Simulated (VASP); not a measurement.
# RaH2 in VASP: notebook, part 2 of 2

VASP 6.6.1. The steps go on from the part before.

## 3. Single point, PBEsol

This run uses another cell than the first one, of 22.43 Å³/atom.

Contents of INCAR:

```
SYSTEM = RaH2
PREC = Accurate ; ENCUT = 520
EDIFF = 1E-6 ; ISMEAR = 0
SIGMA = 0.05 ; LREAL = .FALSE.
LASPH = .TRUE. ; NELM = 100
ALGO = Fast ; ISIF = 2
LWAVE = .FALSE. ; LCHARG = .FALSE.
GGA = PS ; NBANDS = 13
```

Contents of KPOINTS:

```
regular mesh
0
G
  8 8 8
  0 0 0
```

Contents of POSCAR:

```
RaH2
1.0
    0.0000000000      3.2282182896      3.2282182896
    3.2282182896      0.0000000000      3.2282182896
    3.2282182896      3.2282182896      0.0000000000
Ra H
1 2
Direct
    0.0000000000      0.0000000000      0.0000000000
    0.2500000000      0.2500000000      0.2500000000
    0.7500000000      0.7500000000      0.7500000000
```

Potentials or basis: VASP PAW PBE potentials, release 64 (Ra_sv, H).

Run with:

```bash
cat potpaw_PBE.64/Ra_sv/POTCAR potpaw_PBE.64/H/POTCAR > POTCAR
mpirun -np 1 vasp_std > vasp.out
```

OUTCAR:

```text
SYSTEM = RaH2
   PREC = Accurate
   ENCUT = 520
   EDIFF = 1E-6
   ISMEAR = 0
   LREAL = .FALSE.
   LASPH = .TRUE.
   NELM = 100
   ISIF = 2
   GGA = PS

 ion  position               nearest neighbor table
   1  0.000  0.000  0.000-
   2  0.250  0.250  0.250-
   3  0.750  0.750  0.750-

  LATTYP: Found a face centered cubic cell.
 ALAT       =     6.4564365792

  Lattice vectors:

 A1 = (   0.0000000000,   3.2282182896,   3.2282182896)
 A2 = (   3.2282182896,   0.0000000000,   3.2282182896)
 A3 = (   3.2282182896,   3.2282182896,   0.0000000000)

Analysis of symmetry for initial positions (statically):
=====================================================================
 Subroutine PRICEL returns:
 Original cell was already a primitive cell.

 Routine SETGRP: Setting up the symmetry group for a
 face centered cubic supercell.

 Subroutine GETGRP returns: Found 48 space group operations
 (whereof 48 operations were pure point group operations)
 out of a pool of 48 trial point group operations.

The static configuration has the point symmetry O_h .

Analysis of symmetry for dynamics (positions and initial velocities):
=====================================================================
 Subroutine PRICEL returns:
 Original cell was already a primitive cell.

 Routine SETGRP: Setting up the symmetry group for a
 face centered cubic supercell.

 Subroutine GETGRP returns: Found 48 space group operations
 (whereof 48 operations were pure point group operations)
 out of a pool of 48 trial point group operations.

The dynamic configuration has the point symmetry O_h .

 Subroutine INISYM returns: Found 48 space group operations
 (whereof 48 operations are pure point group operations),
 and found     1 'primitive' translations

----------------------------------------------------------------------------------------

                                     Primitive cell

  volume of cell :      67.2851

  direct lattice vectors                    reciprocal lattice vectors
     0.000000000  3.228218290  3.228218290    -0.154884198  0.154884198  0.154884198
[... 125 lines left out ...]
 NGX is ok and might be reduce to    36
   NGX = 17   NGY = 17   NGZ = 17

 number of electron      12.0000001 magnetization

 Free energy of the ion-electron system (eV)
  ---------------------------------------------------
  ext. energy  EPLUGINS =         0.00000000
  ---------------------------------------------------
  free energy    TOTEN  =        -9.28562601 eV

  energy without entropy =       -9.28562601  energy(sigma->0) =       -9.28562601

 E-fermi :   1.2568     XC(G=0):  -8.0518

 val. band max:        0.9783505197   @ k =   0.0000   0.0000   0.0000
 cond. band min:       2.3180427115   @ k =   0.5000   0.5000   0.0000
 fundamental gap:      1.3396921918
 Fermi energy:         1.2567729088

 k-point     1 :       0.0000    0.0000    0.0000
  band No.  band energies     occupation
      1     -27.3763      2.00000
      2      -8.8571      2.00000
      3      -8.8571      2.00000
      4      -8.8571      2.00000
      5      -2.5126      2.00000
      6       0.9784      2.00000
      7       4.8931      0.00000
      8       4.8931      0.00000
      9       4.8931      0.00000
     10       7.2182      0.00000
     11       7.2182      0.00000
     12       8.6112      0.00000
     13       8.9229      0.00000
[... 354 lines left out ...]
  band No.  band energies     occupation
      1     -27.3380      2.00000
      2      -9.5532      2.00000
      3      -9.1841      2.00000
      4      -9.0084      2.00000
      5      -0.6349      2.00000
      6       0.4136      2.00000
      7       3.8406      0.00000
      8       5.3822      0.00000
      9       6.6029      0.00000
     10       7.9740      0.00000
     11       8.2664      0.00000
     12       8.7427      0.00000
     13      10.5098      0.00000

 [... further k-points ...]

------------------------ aborting loop because EDIFF is reached ----------------------------------------

  FORCE on cell =-STRESS in cart. coord.  units (eV):
  Direction    XX          YY          ZZ          XY          YZ          ZX
  --------------------------------------------------------------------------------------
  -------------------------------------------------------------------------------------
  Total       -0.0316471     -0.0316471     -0.0316471     -0.0000000     -0.0000000      0.0000000
  in kB       -0.7535744     -0.7535744     -0.7535744     -0.0000000     -0.0000000      0.0000000
  external PRESSURE =      -0.7535744 kB  Pullay stress =       0.0000000 kB

 VOLUME and BASIS-vectors are now :
 -----------------------------------------------------------------------------
  energy-cutoff  :      520.00
  volume of cell :       67.29
      direct lattice vectors                 reciprocal lattice vectors
     0.000000000  3.228218290  3.228218290    -0.154884198  0.154884198  0.154884198
     3.228218290  0.000000000  3.228218290     0.154884198 -0.154884198  0.154884198
     3.228218290  3.228218290  0.000000000     0.154884198  0.154884198 -0.154884198

 POSITION                                       TOTAL-FORCE (eV/Angst)
 -----------------------------------------------------------------------------------
      0.00000      0.00000      0.00000         0.000000      0.000000      0.000000
      1.61411      1.61411      1.61411        -0.000000      0.000000      0.000000
      4.84233      4.84233      4.84233        -0.000000     -0.000000     -0.000000
 -----------------------------------------------------------------------------------
    total drift:                               -0.000000      0.000000      0.000000

  FREE ENERGIE OF THE ION-ELECTRON SYSTEM (eV)
  ---------------------------------------------------
  free  energy   TOTEN  =        -9.2856260117 eV

  energy  without entropy=       -9.2856260117  energy(sigma->0) =       -9.28562601
```

OSZICAR:

```text
N       E                     dE             d eps       ncg     rms          rms(c)
DAV:   1     0.726960328550E+02    0.72696E+02   -0.46489E+03   754   0.770E+02
DAV:   2    -0.325031986090E+01   -0.75946E+02   -0.72809E+02   919   0.159E+02
DAV:   3    -0.100050179838E+02   -0.67547E+01   -0.67379E+01  1039   0.527E+01
DAV:   4    -0.101801856083E+02   -0.17517E+00   -0.17502E+00  1059   0.100E+01
DAV:   5    -0.101897228661E+02   -0.95373E-02   -0.95363E-02  1152   0.186E+00    0.115E+01
RMM:   6    -0.944715664800E+01    0.74257E+00   -0.48906E-01   770   0.257E+00    0.760E+00
RMM:   7    -0.928785243920E+01    0.15930E+00   -0.89546E-01  1006   0.330E+00    0.389E+00
RMM:   8    -0.929138400001E+01   -0.35316E-02   -0.23136E-02  1052   0.864E-01    0.543E+00
RMM:   9    -0.928587055259E+01    0.55134E-02   -0.72676E-02   900   0.123E+00    0.478E-01
RMM:  10    -0.928516551119E+01    0.70504E-03   -0.38043E-03   944   0.476E-01    0.213E-01
RMM:  11    -0.928566004976E+01   -0.49454E-03   -0.15264E-03   967   0.195E-01    0.264E-01
RMM:  12    -0.928560595725E+01    0.54093E-04   -0.54533E-04   957   0.116E-01    0.310E-02
RMM:  13    -0.928562144482E+01   -0.15488E-04   -0.21978E-04  1096   0.644E-02    0.826E-02
RMM:  14    -0.928562520291E+01   -0.37581E-05   -0.44483E-05  1203   0.319E-02    0.665E-02
RMM:  15    -0.928562656674E+01   -0.13638E-05   -0.13467E-05  1116   0.153E-02    0.452E-02
RMM:  16    -0.928562601166E+01    0.55508E-06   -0.50160E-06   978   0.107E-02
   1 F= -.92856260E+01 E0= -.92856260E+01  d E =-.188231E-17
```

It took 34 s on 1 thread of Intel Xeon Platinum 8488C (Sapphire Rapids), shared host; peak memory 0.23 GiB.

What came out:

| Quantity | Value |
| --- | --- |
| Free energy | -9.2856 eV |
| Pressure | -0.1 GPa |
| Band gap on the k mesh | 1.34 eV (least direct gap 1.49 eV) |

Caveat: the PAW data sets were made with another functional, which shifts forces and pressure a little; spin-orbit coupling is left out, which moves the levels of the heavy elements.

## 4. Single point, PBEsol (atom 2 (H) moved 0.05 Å along x)

Contents of INCAR:

```
SYSTEM = RaH2
PREC     = Accurate       ! precision mode
ENCUT    = 520            ! plane-wave cutoff, eV
EDIFF    = 1E-7           ! SCF threshold, eV
ISMEAR   = 0              ! smearing method
SIGMA    = 0.05           ! smearing width, eV
LREAL    = .FALSE.        ! projectors in reciprocal space
LASPH    = .TRUE.         ! aspherical terms in the spheres
NELM     = 100            ! most SCF steps
ALGO     = Normal         ! electronic algorithm
ISIF     = 2              ! what is computed and relaxed
LWAVE    = .FALSE.        ! write WAVECAR
LCHARG   = .FALSE.        ! write CHGCAR
GGA      = PS             ! functional
NBANDS   = 13             ! bands
```

KPOINTS is that of step 3.

Edit POSCAR of step 3 so:

```diff
@@ -9,3 +9,3 @@
     0.0000000000      0.0000000000      0.0000000000
-    0.2500000000      0.2500000000      0.2500000000
+    0.2422557901      0.2577442099      0.2577442099
     0.7500000000      0.7500000000      0.7500000000
```

Run with:

```bash
cat potpaw_PBE.64/Ra_sv/POTCAR potpaw_PBE.64/H/POTCAR > POTCAR
mpirun -np 1 vasp_std > vasp.out
```

It took 1.7 min on 1 thread of Intel Xeon Platinum 8488C (Sapphire Rapids), shared host; peak memory 0.27 GiB.

It converged, with:

| Item | Value |
| --- | --- |
| Free energy | -9.2837 eV |
| Pressure | -0.1 GPa |
| Largest force | 0.076 eV/Å |
| Band gap on the k mesh | 1.34 eV (least direct gap 1.48 eV) |

Forces in eV/Å, atoms in the order of the input:
```
Ra   0.050  0.000  0.000
H   -0.076  0.000  0.000
H    0.026  0.000  0.000
```

Stress tensor (GPa, compression positive):
```
-0.06  0.00  0.00
 0.00 -0.06 -0.22
 0.00 -0.22 -0.06
```

Levels at points of the mesh, in eV from the valence-band top:
| k point | band 2 | band 3 | band 4 | band 5 | band 6 | band 7 | band 8 | band 9 | band 10 | band 11 |
| --- | --- | --- | --- | --- | --- | --- | --- | --- | --- | --- |
| (0.00, 0.00, 0.00) | -9.84 | -9.84 | -9.83 | -3.49 | 0.00 | 3.91 | 3.91 | 3.92 | 6.24 | 6.24 |
| (0.50, 0.00, 0.00) | -10.64 | -9.93 | -9.92 | -2.26 | -0.14 | 3.92 | 3.94 | 4.89 | 7.17 | 7.69 |
| (0.00, 0.50, 0.00) | -10.64 | -9.93 | -9.93 | -2.22 | -0.15 | 3.93 | 3.94 | 4.94 | 7.04 | 7.70 |
| (0.50, 0.50, 0.00) | -10.64 | -10.08 | -10.08 | -1.69 | -0.14 | 1.34 | 6.82 | 6.82 | 7.89 | 8.01 |
| (0.00, 0.50, 0.50) | -10.64 | -10.09 | -10.08 | -1.70 | -0.15 | 1.34 | 6.81 | 6.84 | 7.89 | 8.00 |

Caveat: the cell differs from its parent crystal (atom 2 (H) moved 0.05 Å along x); the PAW data sets were made with another functional, which shifts forces and pressure a little; spin-orbit coupling is left out, which moves the levels of the heavy elements.

## 5. Single point, PBEsol (24.09 Å³/atom)

This run uses another cell than the first one, of 24.09 Å³/atom.

Contents of INCAR:

```
SYSTEM = RaH2
ALGO = Normal
EDIFF = 1E-6
ENCUT = 520
GGA = PS
ISIF = 2
ISMEAR = 0
LASPH = .TRUE.
LCHARG = .FALSE.
LREAL = .FALSE.
LWAVE = .FALSE.
NBANDS = 13
NELM = 100
PREC = Accurate
SIGMA = 0.05
```

Contents of KPOINTS:

```
k-points
0
G
  8 8 8
  0 0 0
```

Contents of POSCAR:

```
RaH2
1.0
    0.0000000000      3.3062196744      3.3062196744
    3.3062196744      0.0000000000      3.3062196744
    3.3062196744      3.3062196744      0.0000000000
Ra H
1 2
Direct
    0.0000000000      0.0000000000      0.0000000000
    0.2500000000      0.2500000000      0.2500000000
    0.7500000000      0.7500000000      0.7500000000
```

Potentials or basis: VASP PAW PBE potentials, release 64 (Ra_sv, H).

Run with:

```bash
cat potpaw_PBE.64/Ra_sv/POTCAR potpaw_PBE.64/H/POTCAR > POTCAR
mpirun -np 1 vasp_std > vasp.out
```

OUTCAR:

```text
SYSTEM = RaH2
   EDIFF = 1E-6
   ENCUT = 520
   GGA = PS
   ISIF = 2
   ISMEAR = 0
   LASPH = .TRUE.
   LREAL = .FALSE.
   NELM = 100
   PREC = Accurate

 ion  position               nearest neighbor table
   1  0.000  0.000  0.000-
   2  0.250  0.250  0.250-
   3  0.750  0.750  0.750-

  LATTYP: Found a face centered cubic cell.
 ALAT       =     6.6124393488

  Lattice vectors:

[... 573 lines left out ...]
------------------------ aborting loop because EDIFF is reached ----------------------------------------

  FORCE on cell =-STRESS in cart. coord.  units (eV):
  Direction    XX          YY          ZZ          XY          YZ          ZX
  --------------------------------------------------------------------------------------
  -------------------------------------------------------------------------------------
  Total       -0.7980582     -0.7980582     -0.7980582     -0.0000000      0.0000000     -0.0000000
  in kB      -17.6896815    -17.6896815    -17.6896815     -0.0000000      0.0000000     -0.0000000
  external PRESSURE =     -17.6896815 kB  Pullay stress =       0.0000000 kB

 VOLUME and BASIS-vectors are now :
 -----------------------------------------------------------------------------
  energy-cutoff  :      520.00
  volume of cell :       72.28
      direct lattice vectors                 reciprocal lattice vectors
     0.000000000  3.306219674  3.306219674    -0.151230121  0.151230121  0.151230121
     3.306219674  0.000000000  3.306219674     0.151230121 -0.151230121  0.151230121
     3.306219674  3.306219674  0.000000000     0.151230121  0.151230121 -0.151230121

 POSITION                                       TOTAL-FORCE (eV/Angst)
 -----------------------------------------------------------------------------------
      0.00000      0.00000      0.00000         0.000000      0.000000      0.000000
      1.65311      1.65311      1.65311        -0.000000     -0.000000      0.000000
      4.95933      4.95933      4.95933         0.000000      0.000000     -0.000000
 -----------------------------------------------------------------------------------
    total drift:                               -0.000000      0.000000      0.000000

  FREE ENERGIE OF THE ION-ELECTRON SYSTEM (eV)
  ---------------------------------------------------
  free  energy   TOTEN  =        -9.2572252645 eV

  energy  without entropy=       -9.2572252645  energy(sigma->0) =       -9.25722526
```

OSZICAR:

```text
N       E                     dE             d eps       ncg     rms          rms(c)
DAV:   1     0.722739915550E+02    0.72274E+02   -0.44248E+03   754   0.748E+02
DAV:   2    -0.381271693596E+01   -0.76087E+02   -0.71898E+02   922   0.153E+02
DAV:   3    -0.995230731121E+01   -0.61396E+01   -0.61241E+01  1034   0.488E+01
DAV:   4    -0.101235557828E+02   -0.17125E+00   -0.17111E+00  1177   0.961E+00
DAV:   5    -0.101311289937E+02   -0.75732E-02   -0.75729E-02  1132   0.151E+00    0.104E+01
DAV:   6    -0.940325811321E+01    0.72787E+00   -0.53662E-01   959   0.310E+00    0.550E+00
DAV:   7    -0.923855027126E+01    0.16471E+00   -0.75359E-01   934   0.337E+00    0.334E+00
DAV:   8    -0.924258521964E+01   -0.40349E-02   -0.57962E-02  1034   0.106E+00    0.610E+00
DAV:   9    -0.925674583953E+01   -0.14161E-01   -0.32936E-02   839   0.925E-01    0.479E+00
DAV:  10    -0.925665935895E+01    0.86481E-04   -0.47927E-03   964   0.374E-01    0.356E+00
DAV:  11    -0.925735265744E+01   -0.69330E-03   -0.12261E-03   864   0.154E-01    0.305E+00
DAV:  12    -0.925741553637E+01   -0.62879E-04   -0.19321E-04   944   0.608E-02    0.264E+00
DAV:  13    -0.925735939206E+01    0.56144E-04   -0.65905E-05   914   0.411E-02    0.205E+00
DAV:  14    -0.925729183416E+01    0.67558E-04   -0.57316E-05   960   0.376E-02    0.157E+00
DAV:  15    -0.925725350526E+01    0.38329E-04   -0.38473E-05  1093   0.313E-02    0.104E+00
DAV:  16    -0.925723073697E+01    0.22768E-04   -0.35678E-05  1125   0.301E-02    0.457E-01
DAV:  17    -0.925722562625E+01    0.51107E-05   -0.13444E-05  1177   0.179E-02    0.135E-01
DAV:  18    -0.925722526451E+01    0.36174E-06   -0.15385E-06   878   0.650E-03
   1 F= -.92572253E+01 E0= -.92572253E+01  d E =-.756399E-15
```

Run time: 38 s. Hardware: 1 thread of Intel Xeon Platinum 8488C (Sapphire Rapids), shared host; peak memory 0.22 GiB.

Results:

| Property | Result |
| --- | --- |
| Free energy | -9.2572 eV |
| Pressure | -1.8 GPa |
| Band gap on the k mesh | 1.39 eV (least direct gap 1.74 eV) |

Caveat: the PAW data sets were made with another functional, which shifts forces and pressure a little; spin-orbit coupling is left out, which moves the levels of the heavy elements. A k mesh can miss the band edges.

## 6. Summary

| cell | gap on the mesh (eV) | pressure (GPa) |
| --- | --- | --- |
| a = 4.697 Å, angles 60.0°, 3 atoms, atomic positions A | 1.40 | -2.0 |
| a = 4.565 Å, angles 60.0°, 3 atoms, atomic positions A | 1.34 | -0.1 |
| a = 4.565 Å, angles 60.0°, 3 atoms, atomic positions B | 1.34 | -0.1 |
| a = 4.676 Å, angles 60.0°, 3 atoms, atomic positions A | 1.39 | -1.8 |

Alike in all rows: task single point; level PBEsol; potentials or basis VASP PAW PBE potentials, release 64 (Ra_sv, H); no spin polarisation; k mesh 8 × 8 × 8; cutoff (eV) 520; smearing gaussian 0.05 eV.

Caveats: the PAW data sets were made with another functional, which shifts forces and pressure a little; spin-orbit coupling is left out, which moves the levels of the heavy elements.

Absolute energies hang on the potentials; compare differences alone.
